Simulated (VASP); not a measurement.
# BN (P6_3/mmc) in VASP: a series of runs

BN is run at these levels: r2SCAN; tasks: single point.

Program: VASP 6.6.1. These are calculated values, not measurements. Logs are shortened: lines on timing, memory, paths and dates and some standing lists are left out, and cuts for length are marked.

## 1. The cell of the first run

It takes space group P6_3/mmc (No. 194, hexagonal). Conventional cell: a = 2.551 Å, b = 2.551 Å, c = 6.873 Å, α = 90.00°, β = 90.00°, γ = 120.00°. B (site symmetry -6m2) has 3 N at 1.47 Å within 2.0 Å. Within 2.0 Å of N (site symmetry -6m2) lie 3 B at 1.47 Å.

## 2. Single point, r2SCAN (biaxial strain in the a-b plane: +2.0 %, then relaxed in part)

Input file POSCAR:

```
BN
1.0
    2.5509450013      0.0000000000      0.0000000000
   -1.2754725006      2.2091831748      0.0000000000
    0.0000000000      0.0000000000      6.8733081719
B N
2 2
Direct
    0.3333333333      0.6666666667      0.2500000000
    0.6666666667      0.3333333333      0.7500000000
    0.3333333333      0.6666666667      0.7500000000
    0.6666666667      0.3333333333      0.2500000000
```

Input file INCAR.step1:

```
SYSTEM = BN
ALGO = Normal
EDIFF = 1E-4
ENCUT = 520
GGA = PE
ISMEAR = 0
LASPH = .TRUE.
LCHARG = .FALSE.
LREAL = .FALSE.
LWAVE = .TRUE.
NBANDS = 16
NELM = 80
PREC = Accurate
SIGMA = 0.02
```

Input file INCAR.step2:

```
SYSTEM = BN
ALGO = Normal
EDIFF = 1E-6
ENCUT = 520
ISIF = 2
ISMEAR = 0
ISTART = 1
LASPH = .TRUE.
LCHARG = .FALSE.
LMIXTAU = .TRUE.
LREAL = .FALSE.
LWAVE = .FALSE.
METAGGA = R2SCAN
NBANDS = 16
NELM = 80
PREC = Accurate
SIGMA = 0.02
```

Input file KPOINTS:

```
k-points
0
G
  12 12 4
  0 0 0
```

Potentials or basis: VASP PAW PBE potentials, release 64 (B, N).

Command:

```
cat potpaw_PBE.64/B/POTCAR potpaw_PBE.64/N/POTCAR > POTCAR
cp INCAR.step1 INCAR
mpirun -np 1 vasp_std > vasp.out
cp INCAR.step2 INCAR
mpirun -np 1 vasp_std > vasp.out
```

OUTCAR:

```text
SYSTEM = BN
   EDIFF = 1E-6
   ENCUT = 520
   ISIF = 2
   ISMEAR = 0
   ISTART = 1
   LASPH = .TRUE.
   LREAL = .FALSE.
   METAGGA = R2SCAN
   NELM = 80
   PREC = Accurate

 ion  position               nearest neighbor table
   1  0.333  0.667  0.250-   4 1.47   4 1.47   4 1.47
   2  0.667  0.333  0.750-   3 1.47   3 1.47   3 1.47
   3  0.333  0.667  0.750-   2 1.47   2 1.47   2 1.47
   4  0.667  0.333  0.250-   1 1.47   1 1.47   1 1.47

  LATTYP: Found a hexagonal cell.
 ALAT       =     2.5509450013
 C/A-ratio  =     2.6944164490

  Lattice vectors:

 A1 = (   2.5509450013,   0.0000000000,   0.0000000000)
 A2 = (  -1.2754725006,   2.2091831748,   0.0000000000)
 A3 = (   0.0000000000,   0.0000000000,   6.8733081719)

Analysis of symmetry for initial positions (statically):
=====================================================================
 Subroutine PRICEL returns:
 Original cell was already a primitive cell.

 Routine SETGRP: Setting up the symmetry group for a
 hexagonal supercell.

 Subroutine GETGRP returns: Found 24 space group operations
 (whereof 12 operations were pure point group operations)
 out of a pool of 24 trial point group operations.

The static configuration has the point symmetry D_3d.
 The point group associated with its full space group is D_6h.

Analysis of symmetry for dynamics (positions and initial velocities):
=====================================================================
 Subroutine PRICEL returns:
 Original cell was already a primitive cell.

 Routine SETGRP: Setting up the symmetry group for a
 hexagonal supercell.

 Subroutine GETGRP returns: Found 24 space group operations
 (whereof 12 operations were pure point group operations)
 out of a pool of 24 trial point group operations.

The dynamic configuration has the point symmetry D_3d.
 The point group associated with its full space group is D_6h.

 Subroutine INISYM returns: Found 24 space group operations
 (whereof 12 operations are pure point group operations),
 and found     1 'primitive' translations

----------------------------------------------------------------------------------------

                                     Primitive cell

  volume of cell :      38.7346

  direct lattice vectors                    reciprocal lattice vectors
     2.550945001  0.000000000  0.000000000     0.392011588  0.226327996  0.000000000
    -1.275472501  2.209183175  0.000000000     0.000000000  0.452655991  0.000000000
     0.000000000  0.000000000  6.873308172     0.000000000  0.000000000  0.145490348

  length of vectors
     2.550945001  2.550945001  6.873308172     0.452655991  0.452655991  0.145490348

  position of ions in fractional coordinates (direct lattice)
     0.333333333  0.666666667  0.250000000
     0.666666667  0.333333333  0.750000000
     0.333333333  0.666666667  0.750000000
     0.666666667  0.333333333  0.250000000

  ion indices of the primitive-cell ions
   primitive index   ion index
                 1           1
                 2           2
                 3           3
                 4           4

----------------------------------------------------------------------------------------

 KPOINTS: k-points

Automatic generation of k-mesh.
 Grid dimensions read from file:
 generate k-points for:   12   12    4

 Generating k-lattice:

  Cartesian coordinates                     Fractional coordinates (reciprocal lattice)
     0.032667632  0.018860666  0.000000000     0.083333333 -0.000000000  0.000000000
     0.000000000  0.037721333  0.000000000     0.000000000  0.083333333  0.000000000
     0.000000000  0.000000000  0.036372587     0.000000000  0.000000000  0.250000000

  Length of vectors
     0.037721333  0.037721333  0.036372587

  Shift w.r.t. Gamma in fractional coordinates (k-lattice)
     0.000000000  0.000000000  0.000000000

 Subroutine IBZKPT returns following result:
 ===========================================

 Found     57 irreducible k-points:

 Following reciprocal coordinates:
            Coordinates               Weight
  0.000000  0.000000  0.000000      1.000000
  0.083333  0.000000  0.000000      6.000000
  0.166667 -0.000000  0.000000      6.000000
  0.250000  0.000000  0.000000      6.000000
  0.333333  0.000000  0.000000      6.000000
  0.416667  0.000000  0.000000      6.000000
[... 16 lines left out ...]
  0.250000  0.000000  0.250000     12.000000
  0.333333  0.000000  0.250000     12.000000
 [... further k-points ...]
   k-points           NKPTS =     57   k-points in BZ     NKDIM =     57   number of bands    NBANDS=     16
   number of dos      NEDOS =    301   number of ions     NIONS =      4
   total plane-waves  NPLWV =  21600
   dimension x,y,z NGX =    20 NGY =   20 NGZ =   54
   dimension x,y,z NGXF=    40 NGYF=   40 NGZF=  108
   ions per type =               2   2
   NGX,Y,Z   is equivalent  to a cutoff of  13.03, 13.03, 13.06 a.u.
   NGXF,Y,Z  is equivalent  to a cutoff of  26.07, 26.07, 26.12 a.u.
 SYSTEM =  BN
   PREC   = accura    normal or accurate (medium, high low for compatibility)
   ISTART =      1    job   : 0-new  1-cont  2-samecut
   ICHARG =      0    charge: 1-file 2-atom 10-const
   ISPIN  =      1    spin polarized calculation?
   LNONCOLLINEAR =      F non collinear calculations
   LSORBIT =      F    spin-orbit coupling
   LASPH  =      T    aspherical Exc in radial PAW
   ENCUT  =  520.0 eV  38.22 Ry    6.18 a.u.   4.74  4.74 12.78*2*pi/ulx,y,z
   NELM   =     80;   NELMIN=  2; NELMDL=  0     # of ELM steps
   EDIFF  = 0.1E-05   stopping-criterion for ELM
   LREAL  =      F    real-space projection
   EDIFFG = 0.1E-04   stopping-criterion for IOM
   NSW    =      0    number of steps for IOM
   IBRION =     -1    ionic relax: 0-MD 1-quasi-New 2-CG
   NFREE  =      0    steps in history (QN), initial steepest desc. (CG)
   ISIF   =      2    stress and relaxation
   ISYM   =      2    0-nonsym 1-usesym 2-fastsym
   POTIM  = 0.5000    time-step for ionic-motion
   TEBEG  =    0.0;   TEEND  =   0.0 temperature during run
   PSTRESS=    0.0 pullay stress
   NELECT =      16.0000    total number of electrons
   NUPDOWN=      -1.0000    fix difference up-down
   EMIN   =  10.00;   EMAX   =-10.00  energy-range for DOS
   EFERMI =   0.00;   METHOD = LEGACY
   ISMEAR =     0;   SIGMA  =   0.02  broadening in eV -4-tet -1-fermi 0-gaus
   EFERMI_NEDOS =   21; number of points for ismear=-14 and -15
   IALGO  =     38    algorithm
   IMIX   =      4    mixing-type and parameters
     AMIX     =   0.40;   BMIX     =  1.00
     AMIX_MAG =   1.60;   BMIX_MAG =  1.00
  volume/ion in A,a.u.               =       9.68        65.35
  Fermi-wavevector in a.u.,A,eV,Ry     =   1.219220  2.303991 20.225013  1.486497
  Thomas-Fermi vector in A             =   2.354479
   LORBIT       =      0    0 simple, 1 ext, 2 COOP (PROOUT), +10 PAW based schemes
   METAGGA = R2SCAN    functional components
   LHFCALC =     F    Hartree Fock is set to
   AEXX    =    0.0000 exact exchange contribution
   IVDW    =     0    specifies the selected vdW correction
   LEPSILON=     F    determine dielectric tensor
   LRPA    =     F    only Hartree local field effects (RPA)
 non-spin polarized calculation
 Gauss-broadening in eV      SIGMA  =   0.02
  energy-cutoff  :      520.00
  volume of cell :       38.73
 maximum number of plane-waves:      1058
 NGX is ok and might be reduce to    20

 number of electron      16.0000003 magnetization

 Free energy of the ion-electron system (eV)
  ---------------------------------------------------
  ext. energy  EPLUGINS =         0.00000000
  ---------------------------------------------------
  free energy    TOTEN  =       -38.50931038 eV

  energy without entropy =      -38.50931038  energy(sigma->0) =      -38.50931038

 E-fermi :   1.6380     XC(G=0): -10.3844

 val. band max:        1.5118065351   @ k =   0.3333   0.3333   0.5000
 cond. band min:       6.3298473223   @ k =   0.5000   0.0000   0.0000
 fundamental gap:      4.8180407873
 Fermi energy:         1.6380376597

 k-point     1 :       0.0000    0.0000    0.0000
  band No.  band energies     occupation
      1     -16.9124      2.00000
      2     -16.6855      2.00000
      3      -4.4460      2.00000
      4      -2.5603      2.00000
      5       0.1025      2.00000
      6       0.1025      2.00000
[... 8 lines left out ...]
     15      13.4629      0.00000
     16      15.0969      0.00000

 k-point     2 :       0.0833    0.0000    0.0000
  band No.  band energies     occupation
      1     -16.7769      2.00000
      2     -16.5536      2.00000
      3      -4.2608      2.00000
      4      -2.3927      2.00000
      5      -0.4722      2.00000
      6      -0.4473      2.00000
[... 8 lines left out ...]
     15      14.0695      0.00000
     16      14.5866      0.00000

 k-point     3 :       0.1667   -0.0000    0.0000
  band No.  band energies     occupation
      1     -16.3788      2.00000
      2     -16.1665      2.00000
      3      -3.7127      2.00000
      4      -1.9204      2.00000
      5      -1.9008      2.00000
      6      -1.8904      2.00000
[... 8 lines left out ...]
     15      15.5585      0.00000
     16      15.6589      0.00000

 k-point     4 :       0.2500    0.0000    0.0000
  band No.  band energies     occupation
      1     -15.7478      2.00000
      2     -15.5550      2.00000
      3      -3.7434      2.00000
      4      -3.6961      2.00000
      5      -2.8287      2.00000
      6      -1.5029      2.00000
[... 8 lines left out ...]
     15      17.0687      0.00000
     16      17.8369      0.00000
[... 324 lines left out ...]
 k-point    22 :       0.1667   -0.0000    0.2500
  band No.  band energies     occupation
      1     -16.3489      2.00000
      2     -16.1989      2.00000
      3      -3.4926      2.00000
      4      -2.2496      2.00000
      5      -1.9089      2.00000
      6      -1.8652      2.00000
[... 8 lines left out ...]
     15      15.5725      0.00000
     16      15.6433      0.00000

 k-point    23 :       0.2500    0.0000    0.2500
  band No.  band energies     occupation
      1     -15.7205      2.00000
      2     -15.5843      2.00000
      3      -3.7444      2.00000
      4      -3.7080      2.00000
      5      -2.6052      2.00000
      6      -1.4963      2.00000
[... 8 lines left out ...]
     15      17.8502      0.00000
     16      17.9219      0.00000

 k-point    24 :       0.3333    0.0000    0.2500
  band No.  band energies     occupation
      1     -14.9343      2.00000
      2     -14.8203      2.00000
      3      -5.5327      2.00000
      4      -5.4873      2.00000
      5      -2.1203      2.00000
      6      -2.0843      2.00000
[... 8 lines left out ...]
     15      18.5501      0.00000
     16      20.3917      0.00000

 [... further k-points ...]

------------------------ aborting loop because EDIFF is reached ----------------------------------------

  FORCE on cell =-STRESS in cart. coord.  units (eV):
  Direction    XX          YY          ZZ          XY          YZ          ZX
  --------------------------------------------------------------------------------------
  -------------------------------------------------------------------------------------
  Total       -4.5646849     -4.5646849     -0.0618124     -0.0000000      0.0000000      0.0000000
  in kB     -188.8090242   -188.8090242     -2.5567472     -0.0000000      0.0000000      0.0000000
  external PRESSURE =    -126.7249319 kB  Pullay stress =       0.0000000 kB

 VOLUME and BASIS-vectors are now :
 -----------------------------------------------------------------------------
  energy-cutoff  :      520.00
  volume of cell :       38.73
      direct lattice vectors                 reciprocal lattice vectors
     2.550945001  0.000000000  0.000000000     0.392011588  0.226327996  0.000000000
    -1.275472501  2.209183175  0.000000000     0.000000000  0.452655991  0.000000000
     0.000000000  0.000000000  6.873308172     0.000000000  0.000000000  0.145490348

 POSITION                                       TOTAL-FORCE (eV/Angst)
 -----------------------------------------------------------------------------------
     -0.00000      1.47279      1.71833        -0.000000      0.000000      0.000000
      1.27547      0.73639      5.15498         0.000000     -0.000000      0.000000
     -0.00000      1.47279      5.15498         0.000000      0.000000      0.000000
      1.27547      0.73639      1.71833        -0.000000      0.000000      0.000000
 -----------------------------------------------------------------------------------
    total drift:                                0.000000     -0.000000      0.000000

  FREE ENERGIE OF THE ION-ELECTRON SYSTEM (eV)
  ---------------------------------------------------
  free  energy   TOTEN  =       -38.5093103814 eV

  energy  without entropy=      -38.5093103814  energy(sigma->0) =      -38.50931038
```

It took 56 s on 1 thread of Intel Xeon 6975P-C (Granite Rapids), shared host; peak memory 0.17 GiB.

Results:

```yaml
Free_energy: -38.5093 eV
Pressure: -12.7 GPa
Band_gap_on_the_k_mesh: 4.82 eV (least direct gap 5.21 eV)
```

Levels at points of the mesh, in eV from the valence-band top:
```csv
k point,band 4,band 5,band 6,band 7,band 8,band 9,band 10,band 11,band 12,band 13
"(0.00, 0.00, 0.00)",-4.07,-1.41,-1.41,-1.38,-1.38,5.40,10.45,11.85,11.85,11.93
"(0.50, 0.00, 0.00)",-8.97,-4.19,-4.14,-1.30,-0.45,4.82,6.06,9.66,10.07,12.91
"(0.00, 0.00, 0.50)",-5.12,-1.39,-1.39,-1.39,-1.39,7.64,7.64,11.90,11.90,11.90
"(0.50, 0.00, 0.50)",-9.00,-4.17,-4.17,-0.86,-0.86,5.24,5.24,10.02,10.02,13.82
```

Caveat: the cell differs from its parent crystal (biaxial strain in the a-b plane: +2.0 %, then relaxed in part); the stress differs along the axes, from -19 to -0 GPa; the PAW data sets were made with another functional, which shifts forces and pressure a little. A k mesh can miss the band edges.

## 3. Single point, r2SCAN

POSCAR is that of step 2.

Input file INCAR.step1:

```
ALGO = Normal
EDIFF = 1E-4
ENCUT = 520
GGA = PE
ISMEAR = 0
LASPH = True
LCHARG = False
LREAL = False
LWAVE = True
NBANDS = 16
NELM = 60
PREC = Accurate
SIGMA = 0.02
```

Input file INCAR.step2:

```
ALGO = Normal
EDIFF = 1E-7
ENCUT = 520
ISIF = 2
ISMEAR = 0
ISTART = 1
LASPH = True
LCHARG = False
LMIXTAU = True
LREAL = False
LWAVE = False
METAGGA = R2SCAN
NBANDS = 16
NELM = 60
PREC = Accurate
SIGMA = 0.02
```

Input file KPOINTS:

```
k-points
0
Gamma
  12 12 4
```

Potentials or basis: VASP PAW PBE potentials, release 64 (B, N).

Command:

```
cat potpaw_PBE.64/B/POTCAR potpaw_PBE.64/N/POTCAR > POTCAR
cp INCAR.step1 INCAR
mpirun -np 1 vasp_std > vasp.out
cp INCAR.step2 INCAR
mpirun -np 1 vasp_std > vasp.out
```

Run time: 67 s. Hardware: 1 thread of Intel Xeon 6975P-C (Granite Rapids), shared host; peak memory 0.17 GiB.

Results (log left out):

| Quantity | Value |
| --- | --- |
| Free energy | -38.5093 eV |
| Pressure | -12.7 GPa |
| Band gap on the k mesh | 4.82 eV (least direct gap 5.21 eV) |

Stress tensor (GPa, compression positive):
```
-18.87   0.00   0.00
  0.00 -18.87   0.00
  0.00   0.00  -0.24
```

Levels at points of the mesh, in eV from the valence-band top:
```csv
k point,band 6,band 7,band 8,band 9,band 10,band 11
"(0.00, 0.00, 0.00)",-1.41,-1.38,-1.38,5.40,10.45,11.85
"(0.50, 0.00, 0.00)",-4.14,-1.30,-0.45,4.82,6.06,9.66
"(0.00, 0.00, 0.50)",-1.39,-1.39,-1.39,7.64,7.64,11.90
"(0.50, 0.00, 0.50)",-4.16,-0.86,-0.86,5.24,5.24,10.02
```

Caveat: the stress differs along the axes, from -19 to -0 GPa; the PAW data sets were made with another functional, which shifts forces and pressure a little.

## 4. Single point, r2SCAN (biaxial strain in the a-b plane: +4.0 %)

Input file POSCAR:

```
BN
1.0
    2.6009635307      0.0000000000      0.0000000000
   -1.3004817653      2.2525004919      0.0000000000
    0.0000000000      0.0000000000      6.7092803936
B N
2 2
Direct
    0.3333333333      0.6666666667      0.2500000000
    0.6666666667      0.3333333333      0.7500000000
    0.3333333333      0.6666666667      0.7500000000
    0.6666666667      0.3333333333      0.2500000000
```

Input file INCAR.step1:

```
SYSTEM = BN
PREC = Accurate
ENCUT = 520
ISMEAR = 0
SIGMA = 0.02
LREAL = .False.
LASPH = .True.
NELM = 80
NBANDS = 16
GGA = PE
ALGO = Normal
EDIFF = 1E-4
LWAVE = .True.
LCHARG = .False.
```

Input file INCAR.step2:

```
SYSTEM = BN
PREC = Accurate
ENCUT = 520
EDIFF = 1E-6
ISMEAR = 0
SIGMA = 0.02
LREAL = .False.
LASPH = .True.
NELM = 80
ALGO = Normal
ISIF = 2
LWAVE = .False.
LCHARG = .False.
METAGGA = R2SCAN
LMIXTAU = .True.
NBANDS = 16
ISTART = 1
```

Input file KPOINTS:

```
Automatic mesh
0
Gamma
  12 12 4
  0 0 0
```

Command:

```
cat potpaw_PBE.64/B/POTCAR potpaw_PBE.64/N/POTCAR > POTCAR
cp INCAR.step1 INCAR
mpirun -np 1 vasp_std > vasp.out
cp INCAR.step2 INCAR
mpirun -np 1 vasp_std > vasp.out
```

Wall time 52 s (1 thread of Intel Xeon 6975P-C (Granite Rapids), shared host); peak memory 0.17 GiB.

The run converged. Its results:

| Item | Value |
| --- | --- |
| Free energy | -38.2496 eV |
| Pressure | -23.7 GPa |
| Band gap on the k mesh | 4.66 eV (least direct gap 5.02 eV) |

Stress tensor (GPa, compression positive):
```
-35.72   0.00   0.00
  0.00 -35.72   0.00
  0.00   0.00   0.25
```

Levels at points of the mesh, in eV from the valence-band top:
```
           k point  band 4  band 5  band 6  band 7  band 8  band 9  band 10  band 11  band 12  band 13
(0.00, 0.00, 0.00)   -3.64   -1.48   -1.48   -1.44   -1.44    5.49    10.50    11.04    11.34    11.34
(0.50, 0.00, 0.00)   -8.74   -4.12   -4.04   -1.35   -0.35    4.66     6.00     9.12     9.41    12.80
(0.00, 0.00, 0.50)   -4.85   -1.46   -1.46   -1.46   -1.46    7.75     7.75    11.41    11.41    11.41
(0.50, 0.00, 0.50)   -8.78   -4.08   -4.08   -0.83   -0.83    5.09     5.09     9.41     9.41    13.65
```

Caveat: the cell differs from its parent crystal (biaxial strain in the a-b plane: +4.0 %); the stress differs along the axes, from -36 to 0 GPa; the PAW data sets were made with another functional, which shifts forces and pressure a little.
